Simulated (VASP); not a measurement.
Wanted: the native input for a VASP 6.6.1 run.

- Task: single point
- Functional: PBE
- Potentials or basis: VASP PAW PBE potentials, release 64 (Ti_sv, N, Ta_pv)
- Cutoff: 520 eV
- k mesh: 4 × 4 × 4
- Occupations: methfessel-paxton, width 0.1 eV
- Spin: no spin polarisation
- Dipole correction: no
- Further INCAR settings: ALGO = Normal; EDIFF = 1e-06; NBANDS = 74

The structure of TaTi6N8 (a cell with a defect) lies in POSCAR:

```
TaTi6N8
1.0
    0.0000000000      4.2465873400      4.2465873400
    4.2465873400      0.0000000000      4.2465873400
    4.2465873400      4.2465873400      0.0000000000
Ti N Ta
6 8 1
Direct
    0.0003245006      0.0003600425     -0.0004335431
    0.0001512202      0.5005386570     -0.0001632772
   -0.0000309343      0.5005258368      0.4994305420
    0.5003324805      0.0001532210     -0.0001257260
    0.5005562850     -0.0000319459      0.4992757297
    0.5003145163      0.5002742489     -0.0003176949
    0.2578840157      0.2579726226      0.2419719414
    0.2481753449      0.2483749712      0.7516642433
    0.2553097612      0.7451551134      0.2433277662
    0.2553528292      0.7451616593      0.7560381448
    0.7451170198      0.2554045987      0.2433600242
    0.7450802138      0.2553397912      0.7560310503
    0.7521036467      0.7523050943      0.2477699859
    0.7424628316      0.7425068193      0.7574448341
   -0.4998280528      0.5002230247      0.4997484408
```

One way to write it, as run:

INCAR

```
  ALGO = Normal
  EDIFF = 1E-6
  ENCUT = 520
  GGA = PE
  GGA_COMPAT = False
  ISIF = 2
  ISMEAR = 1
  LASPH = True
  LCHARG = True
  LELF = True
  LREAL = False
  LVHAR = True
  LWAVE = False
  NBANDS = 74
  NELM = 120
  PREC = Accurate
  SIGMA = 0.1
```

KPOINTS

```
k-points
0
Gamma
  4 4 4
```

Potentials or basis: VASP PAW PBE potentials, release 64 (Ti_sv, N, Ta_pv).

Run with:

```bash
$ cat potpaw_PBE.64/Ti_sv/POTCAR potpaw_PBE.64/N/POTCAR potpaw_PBE.64/Ta_pv/POTCAR > POTCAR
$ mpirun -np 1 vasp_std > vasp.out
```

It gave:

The pressure is -0.5 GPa, the largest force is 0.035 eV/Å and the band gap on the k mesh is zero (an odd number of electrons rules out a gap without spin polarisation).

Caveat: spin-orbit coupling is left out, which moves the levels of the heavy elements; an odd number of electrons without spin polarisation forces a metal; a magnetic or distorted state may lie lower.

It took 24 min on 1 thread of Oxide Virtual Turin-like Processor, with other jobs on the host, peak memory 0.49 GiB.
